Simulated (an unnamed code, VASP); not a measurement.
One calculation of GdRe, two programs

Contents of INCAR:

```
PREC     = Accurate       # precision mode
ENCUT    = 690            # plane-wave cutoff, eV
EDIFF    = 1E-6           # SCF threshold, eV
ISMEAR   = 0              # smearing method
SIGMA    = 0.05           # smearing width, eV
LREAL    = False          # projectors in reciprocal space
LASPH    = True           # aspherical terms in the spheres
NELM     = 300            # most SCF steps
ALGO     = All            # electronic algorithm
ISIF     = 2              # what is computed and relaxed
LWAVE    = False          # write WAVECAR
LCHARG   = True           # write CHGCAR
ISPIN    = 2              # spin polarisation
MAGMOM   = 7.8 0          # initial moments
LORBIT   = 11             # projections on sites
LMAXMIX  = 6              # l up to which the mixer works
LDAU     = True           # DFT+U
LDAUTYPE = 2            
LDAUL    = 3 -1           # shell
LDAUU    = 6 0            # U, eV
LDAUJ    = 0 0          
LDAUPRINT= 1            
GGA      = PE             # functional
LVHAR    = True         
NBANDS   = 24             # bands
GGA_COMPAT= False        
ISEARCH  = 1            
KPAR     = 4
```

File KPOINTS:

```
regular mesh
0
Gamma
  6 6 6
```

Contents of POSCAR:

```
GdRe
1.0
    3.4753604083      0.0000000000      0.0000000000
    0.0000000000      3.4753604083      0.0000000000
    0.0000000000      0.0000000000      3.4753604083
Gd Re
1 1
Direct
    0.0000000000      0.0000000000      0.0000000000
    0.5000000000      0.5000000000      0.5000000000
```

Input for the unnamed code:

```yaml
crystal:
  lattice:
    - [3.4753604083, 0.0, 0.0]
    - [0.0, 3.4753604083, 0.0]
    - [0.0, 0.0, 3.4753604083]
  atoms:
    - { symbol: Gd, position: [0.0, 0.0, 0.0], spin: 7.8 }
    - { symbol: Re, position: [0.5, 0.5, 0.5] }
basis:
  ecutwfc: 420
  ecutrho_ratio: 4
kpoints:
  mp_grid: { grid: [6, 6, 6] }
hamiltonian:
  xc: pbe
  hubbard: { sites: [{ species: Gd, l: f, u_eff: 6.0 }] }
scf:
  occupations: { method: gaussian, width: 0.05 }
output:
  forces: true
  stress: true
  eigenvalues: true
  populations: true
  hubbard: { sites: [{ species: Gd, l: f }] }
magnetization:
  spin_polarized: true
```

Alike in both runs: task single point; functional PBE; k mesh 6 × 6 × 6; occupations gaussian, width 0.05 eV; collinear spin; Hubbard terms Gd f U = 6.0 eV.

|  | VASP | unnamed code |
| --- | --- | --- |
| version | VASP 6.6.1 | unnamed code |
| potentials or method | VASP PAW PBE potentials, release 64 (Gd, Re) | scalar-relativistic, plane waves, PAW |
| plane-wave cutoff (eV) | 690 | 420 |
| valence electrons in the cell | 25 | 33 |

VASP gave:

| Quantity | Value |
| --- | --- |
| gap on the k mesh at the Fermi level (eV) | none |
| pressure (GPa) | 0.7 |
| net moment per atom (μB) | 3.26 |
| size of the moment on the site where the two differ most (μB) | 6.90 |

**Question.** Estimate the unnamed code's values.

**Answer.** gap on the k mesh at the Fermi level (eV): none; pressure (GPa): 0.5; net moment per atom (μB): 3.23; size of the moment on the site where the two differ most (μB): 7.06.

Site moments also hang on the region over which each program counts them. The programs project onto different local orbitals, so the same U acts differently, and such runs can settle in different states. A gap of «none» marks a metal or a gap that the smearing closes. VASP's potentials hold 25 valence electrons a cell and the unnamed code's 33, so a difference there can come from the potentials and not from the codes. The unnamed code's warnings: filled band counts differ across k points, given moment on shells, stability check not made.

Spin-orbit coupling is off throughout.

Run times:

- unnamed code: 4 s of wall time on 2 threads of an Arm Neoverse V2, started by `dft run input.yaml --threads 2 --pin off --max-ram 2662MiB --backend cpu --events-out ev --progress --plain --runs-dir out`.

Each run was timed once on a shared host, so it is rough. A run may also have computed things that aren't shown. The unnamed code was a development build.
